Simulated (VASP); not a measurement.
# ScSi2 (P1) in VASP: single point with BLYP

Aim: the single point of ScSi2 with BLYP.

Program: VASP 6.6.1. These are calculated values, not measurements. Logs are shortened: lines on timing, memory, paths and dates and some standing lists are left out, and cuts for length are marked.

### 1 The cell of the first run

The typed cell holds 3 atoms: a = 3.615 Å, b = 3.578 Å, c = 3.883 Å, α = 92.40°, β = 90.66°, γ = 58.98°.

### 2 Single point, BLYP

Contents of INCAR:

```
SYSTEM = ScSi2
PREC     = Accurate       ! precision mode
ENCUT    = 500            ! plane-wave cutoff, eV
EDIFF    = 1E-6           ! SCF threshold, eV
ISMEAR   = -1             ! smearing method
SIGMA    = 0.1            ! smearing width, eV
LREAL    = .False.        ! projectors in reciprocal space
LASPH    = .True.         ! aspherical terms in the spheres
NELM     = 120            ! most SCF steps
ALGO     = Normal         ! electronic algorithm
ISIF     = 2              ! what is computed and relaxed
LWAVE    = .False.        ! write WAVECAR
LCHARG   = .False.        ! write CHGCAR
GGA      = B5             ! functional
ALDAX    = 1.0          
AGGAX    = 1.0          
AGGAC    = 1.0          
ALDAC    = 0.0          
NBANDS   = 16             ! bands
GGA_COMPAT= .False.
```

Contents of KPOINTS:

```
Automatic mesh
0
Gamma
  6 6 5
  0 0.5 0
```

Contents of POSCAR:

```
ScSi2
1.0
    1.7891230000      3.1409560000     -0.0208960000
   -1.7511590000      3.1190380000     -0.0760350000
    0.0583030000     -0.0591740000      3.8820680000
Sc Si
1 2
Direct
    0.0191970000      0.0345800000      0.9827990000
    0.3376680000      0.2964860000      0.5343950000
    0.7263170000      0.6218240000      0.5121370000
```

Potentials or basis: VASP PAW PBE potentials, release 64 (Sc_sv, Si).

On the command line:

```bash
$ cat potpaw_PBE.64/Sc_sv/POTCAR potpaw_PBE.64/Si/POTCAR > POTCAR
$ mpirun -np 1 vasp_std > vasp.out
```

OUTCAR:

```text
SYSTEM = ScSi2
   PREC = Accurate
   ENCUT = 500
   EDIFF = 1E-6
   ISMEAR = -1
   LREAL = .False.
   LASPH = .True.
   NELM = 120
   ISIF = 2
   GGA = B5

 ion  position               nearest neighbor table
   1  0.019  0.035  0.983-   2 2.56   3 2.62   3 2.68   2 2.76   2 2.77   2 2.80   3 2.83   3 2.84
                             2 3.02   3 3.03   3 3.07   2 3.19
   2  0.338  0.296  0.534-   3 1.90   3 2.07   3 2.24   1 2.56   1 2.76   1 2.77   1 2.80   1 3.02
                             1 3.19
   3  0.726  0.622  0.512-   2 1.90   2 2.07   2 2.24   1 2.62   1 2.68   1 2.83   1 2.84   1 3.03
                             1 3.07

  LATTYP: Found a triclinic cell.
 ALAT       =     6.1325938044
 B/A-ratio  =     0.5773705733
 C/A-ratio  =     1.2176868207
 COS(alpha) =     0.0057826869
 COS(beta)  =     0.4411073052
 COS(gamma) =     0.8599247195

  Lattice vectors:

 A1 = (   5.2914410000,  -3.0971200000,   0.1311740000)
 A2 = (   3.5402820000,   0.0219180000,   0.0551390000)
 A3 = (   0.0203390000,  -6.3191680000,   3.9789990000)

Analysis of symmetry for initial positions (statically):
=====================================================================
 Subroutine PRICEL returns:
 Original cell was already a primitive cell.

 Routine SETGRP: Setting up the symmetry group for a
 triclinic supercell.

 Subroutine GETGRP returns: Found  1 space group operations
 (whereof  1 operations were pure point group operations)
 out of a pool of  2 trial point group operations.

The static configuration has the point symmetry C_1 .

Analysis of symmetry for dynamics (positions and initial velocities):
=====================================================================
 Subroutine PRICEL returns:
 Original cell was already a primitive cell.

 Routine SETGRP: Setting up the symmetry group for a
 triclinic supercell.

 Subroutine GETGRP returns: Found  1 space group operations
 (whereof  1 operations were pure point group operations)
 out of a pool of  2 trial point group operations.

The dynamic configuration has the point symmetry C_1 .

 Subroutine INISYM returns: Found  1 space group operations
 (whereof  1 operations are pure point group operations),
 and found     1 'primitive' translations

----------------------------------------------------------------------------------------

                                     Primitive cell

  volume of cell :      42.9955

  direct lattice vectors                    reciprocal lattice vectors
     1.789123000  3.140956000 -0.020896000     0.281513471  0.158009140 -0.001819403
    -1.751159000  3.119038000 -0.076035000    -0.283568336  0.161568352  0.006721554
     0.058303000 -0.059174000  3.882068000    -0.004038727  0.004015027  0.257716520

  length of vectors
     3.614830888  3.577811791  3.882956703     0.322831276  0.326436078  0.257779434

  position of ions in fractional coordinates (direct lattice)
     0.019197000  0.034580000  0.982799000
     0.337668000  0.296486000  0.534395000
     0.726317000  0.621824000  0.512137000

  ion indices of the primitive-cell ions
   primitive index   ion index
                 1           1
                 2           2
                 3           3

----------------------------------------------------------------------------------------

 KPOINTS: Automatic mesh

Automatic generation of k-mesh.
 Grid dimensions read from file:
 generate k-points for:    6    6    5

 Generating k-lattice:

  Cartesian coordinates                     Fractional coordinates (reciprocal lattice)
     0.046918912  0.026334857 -0.000303234     0.166666667  0.000000000  0.000000000
    -0.047261389  0.026928059  0.001120259    -0.000000000  0.166666667  0.000000000
    -0.000807745  0.000803005  0.051543304     0.000000000  0.000000000  0.200000000

  Length of vectors
     0.053805213  0.054406013  0.051555887

  Shift w.r.t. Gamma in fractional coordinates (k-lattice)
     0.000000000  0.500000000  0.000000000

 Subroutine IBZKPT returns following result:
 ===========================================

 Found     90 irreducible k-points:

 Following reciprocal coordinates:
            Coordinates               Weight
  0.000000  0.083333  0.000000      2.000000
  0.166667  0.083333  0.000000      2.000000
  0.333333  0.083333  0.000000      2.000000
  0.500000  0.083333 -0.000000      2.000000
 -0.333333  0.083333 -0.000000      2.000000
 -0.166667  0.083333 -0.000000      2.000000
[... 16 lines left out ...]
 -0.333333  0.083333  0.200000      2.000000
 -0.166667  0.083333  0.200000      2.000000
 [... further k-points ...]
   k-points           NKPTS =     90   k-points in BZ     NKDIM =     90   number of bands    NBANDS=     16
   number of dos      NEDOS =    301   number of ions     NIONS =      3
   total plane-waves  NPLWV =  21952
   dimension x,y,z NGX =    28 NGY =   28 NGZ =   28
   dimension x,y,z NGXF=    56 NGYF=   56 NGZF=   56
   ions per type =               1   2
   NGX,Y,Z   is equivalent  to a cutoff of  12.88, 13.01, 11.99 a.u.
   NGXF,Y,Z  is equivalent  to a cutoff of  25.75, 26.02, 23.98 a.u.
 SYSTEM =  ScSi2
   PREC   = accura    normal or accurate (medium, high low for compatibility)
   ISTART =      0    job   : 0-new  1-cont  2-samecut
   ICHARG =      2    charge: 1-file 2-atom 10-const
   ISPIN  =      1    spin polarized calculation?
   LNONCOLLINEAR =      F non collinear calculations
   LSORBIT =      F    spin-orbit coupling
   LASPH  =      T    aspherical Exc in radial PAW
   ENCUT  =  500.0 eV  36.75 Ry    6.06 a.u.   6.59  6.52  7.08*2*pi/ulx,y,z
   NELM   =    120;   NELMIN=  2; NELMDL= -5     # of ELM steps
   EDIFF  = 0.1E-05   stopping-criterion for ELM
   LREAL  =      F    real-space projection
   EDIFFG = 0.1E-04   stopping-criterion for IOM
   NSW    =      0    number of steps for IOM
   IBRION =     -1    ionic relax: 0-MD 1-quasi-New 2-CG
   NFREE  =      0    steps in history (QN), initial steepest desc. (CG)
   ISIF   =      2    stress and relaxation
   ISYM   =      2    0-nonsym 1-usesym 2-fastsym
   POTIM  = 0.5000    time-step for ionic-motion
   TEBEG  =    0.0;   TEEND  =   0.0 temperature during run
   PSTRESS=    0.0 pullay stress
   NELECT =      19.0000    total number of electrons
   NUPDOWN=      -1.0000    fix difference up-down
   EMIN   =  10.00;   EMAX   =-10.00  energy-range for DOS
   EFERMI =   0.00;   METHOD = LEGACY
   ISMEAR =    -1;   SIGMA  =   0.10  broadening in eV -4-tet -1-fermi 0-gaus
   EFERMI_NEDOS =   21; number of points for ismear=-14 and -15
   IALGO  =     38    algorithm
   IMIX   =      4    mixing-type and parameters
     AMIX     =   0.40;   BMIX     =  1.00
     AMIX_MAG =   1.60;   BMIX_MAG =  1.00
  volume/ion in A,a.u.               =      14.33        96.72
  Fermi-wavevector in a.u.,A,eV,Ry     =   1.246957  2.356408 21.155737  1.554903
  Thomas-Fermi vector in A             =   2.381111
   LORBIT       =      0    0 simple, 1 ext, 2 COOP (PROOUT), +10 PAW based schemes
   GGA     = B5    functional components
   LHFCALC =     F    Hartree Fock is set to
   AEXX    =    0.0000 exact exchange contribution
   IVDW    =     0    specifies the selected vdW correction
   LEPSILON=     F    determine dielectric tensor
   LRPA    =     F    only Hartree local field effects (RPA)
 non-spin polarized calculation
  energy-cutoff  :      500.00
  volume of cell :       43.00
 maximum number of plane-waves:      1106
 NGX is ok and might be reduce to    28
   NGX = 13   NGY = 13   NGZ = 15

 number of electron      18.9999997 magnetization

 Free energy of the ion-electron system (eV)
  ---------------------------------------------------
  ext. energy  EPLUGINS =         0.00000000
  ---------------------------------------------------
  free energy    TOTEN  =       -12.83827458 eV

  energy without entropy =      -12.77639798  energy(sigma->0) =      -12.80733628

 E-fermi :  10.0693     XC(G=0): -10.7655

 val. band max:       10.0634054918   @ k =   0.5000   0.4167   0.0000
 cond. band min:      10.0769621495   @ k =   0.1667   0.2500   0.2000
 fundamental gap:      0.0135566576
 Fermi energy:        10.0693070482

 k-point     1 :       0.0000    0.0833    0.0000
  band No.  band energies     occupation
      1     -39.2039      2.00000
      2     -18.0979      2.00000
      3     -18.0049      2.00000
      4     -17.9666      2.00000
      5      -3.9368      2.00000
      6       5.8349      2.00000
[... 8 lines left out ...]
     15      13.0583      0.00000
     16      13.8873      0.00000

 k-point     2 :       0.1667    0.0833    0.0000
  band No.  band energies     occupation
      1     -39.2023      2.00000
      2     -18.0954      2.00000
      3     -18.0222      2.00000
      4     -17.9717      2.00000
      5      -3.7392      2.00000
      6       5.1439      2.00000
[... 8 lines left out ...]
     15      13.3666      0.00000
     16      14.1902      0.00000

 k-point     3 :       0.3333    0.0833    0.0000
  band No.  band energies     occupation
      1     -39.1954      2.00000
      2     -18.0887      2.00000
      3     -18.0692      2.00000
      4     -18.0105      2.00000
      5      -2.7320      2.00000
      6       2.6671      2.00000
[... 8 lines left out ...]
     15      14.5805      0.00000
     16      15.4313      0.00000

 k-point     4 :       0.5000    0.0833   -0.0000
  band No.  band energies     occupation
      1     -39.1901      2.00000
      2     -18.1212      2.00000
      3     -18.0764      2.00000
      4     -18.0293      2.00000
      5      -1.0212      2.00000
      6       0.1699      2.00000
[... 8 lines left out ...]
     15      14.0079      0.00000
     16      16.1554      0.00000
[... 324 lines left out ...]
 k-point    22 :       0.5000    0.0833    0.2000
  band No.  band energies     occupation
      1     -39.1891      2.00000
      2     -18.1164      2.00000
      3     -18.0959      2.00000
      4     -18.0294      2.00000
      5      -0.9322      2.00000
      6       0.3221      2.00000
[... 8 lines left out ...]
     15      13.7499      0.00000
     16      16.7568      0.00000

 k-point    23 :      -0.3333    0.0833    0.2000
  band No.  band energies     occupation
      1     -39.1907      2.00000
      2     -18.1030      2.00000
      3     -18.0940      2.00000
      4     -18.0271      2.00000
      5      -1.7220      2.00000
      6       1.3322      2.00000
[... 8 lines left out ...]
     15      14.1558      0.00000
     16      16.1508      0.00000

 k-point    24 :      -0.1667    0.0833    0.2000
  band No.  band energies     occupation
      1     -39.1975      2.00000
      2     -18.1147      2.00000
      3     -18.0242      2.00000
      4     -18.0117      2.00000
      5      -3.0600      2.00000
      6       3.8478      2.00000
[... 8 lines left out ...]
     15      13.8242      0.00000
     16      15.0580      0.00000

 [... further k-points ...]

------------------------ aborting loop because EDIFF is reached ----------------------------------------

  FORCE on cell =-STRESS in cart. coord.  units (eV):
  Direction    XX          YY          ZZ          XY          YZ          ZX
  --------------------------------------------------------------------------------------
  -------------------------------------------------------------------------------------
  Total       22.6643867     12.7280843      4.1289418      3.1107394     -0.1747485      0.4956774
  in kB      844.5616157    474.2970379    153.8601420    115.9180324     -6.5117980     18.4708337
  external PRESSURE =     490.9062652 kB  Pullay stress =       0.0000000 kB

 VOLUME and BASIS-vectors are now :
 -----------------------------------------------------------------------------
  energy-cutoff  :      500.00
  volume of cell :       43.00
      direct lattice vectors                 reciprocal lattice vectors
     1.789123000  3.140956000 -0.020896000     0.281513471  0.158009140 -0.001819403
    -1.751159000  3.119038000 -0.076035000    -0.283568336  0.161568352  0.006721554
     0.058303000 -0.059174000  3.882068000    -0.004038727  0.004015027  0.257716520

 POSITION                                       TOTAL-FORCE (eV/Angst)
 -----------------------------------------------------------------------------------
      0.03109      0.11000      3.81226         0.788621     -1.182762      1.538523
      0.11609      1.95373      2.04496         4.077961      5.217907     -0.466877
      0.24042      4.19052      1.92569        -4.866582     -4.035144     -1.071646
 -----------------------------------------------------------------------------------
    total drift:                                0.000266     -0.000403      0.000985

  FREE ENERGIE OF THE ION-ELECTRON SYSTEM (eV)
  ---------------------------------------------------
  free  energy   TOTEN  =       -12.8382745845 eV

  energy  without entropy=      -12.7763979769  energy(sigma->0) =      -12.80733628
```

It took 82 s on 1 thread of Intel Xeon 8481C, shared host; peak memory 0.2 GiB.

What came out:

- Free energy: -12.8383 eV
- Pressure: 49.1 GPa
- Largest force: 6.639 eV/Å
- Band gap on the k mesh: zero (an odd number of electrons rules out a gap without spin polarisation)

Forces on the atoms (eV/Å):
```
Sc   0.789 -1.183  1.539
Si   4.078  5.218 -0.467
Si  -4.867 -4.035 -1.072
```

Stress tensor (GPa, compression positive):
```
84.46 11.59  1.85
11.59 47.43 -0.65
 1.85 -0.65 15.39
```

Levels at points of the mesh, in eV from the Fermi level:
| k point | band 7 | band 8 | band 9 | band 10 | band 11 | band 12 | band 13 | band 14 |
| --- | --- | --- | --- | --- | --- | --- | --- | --- |
| (0.00, 0.08, 0.00) | -3.91 | -3.12 | -1.98 | 0.25 | 1.20 | 1.58 | 1.82 | 2.36 |

Caveat: the stress differs along the axes, from 15 to 84 GPa; the PAW data sets were made with another functional, which shifts forces and pressure a little; an odd number of electrons without spin polarisation forces a metal; a magnetic or distorted state may lie lower.
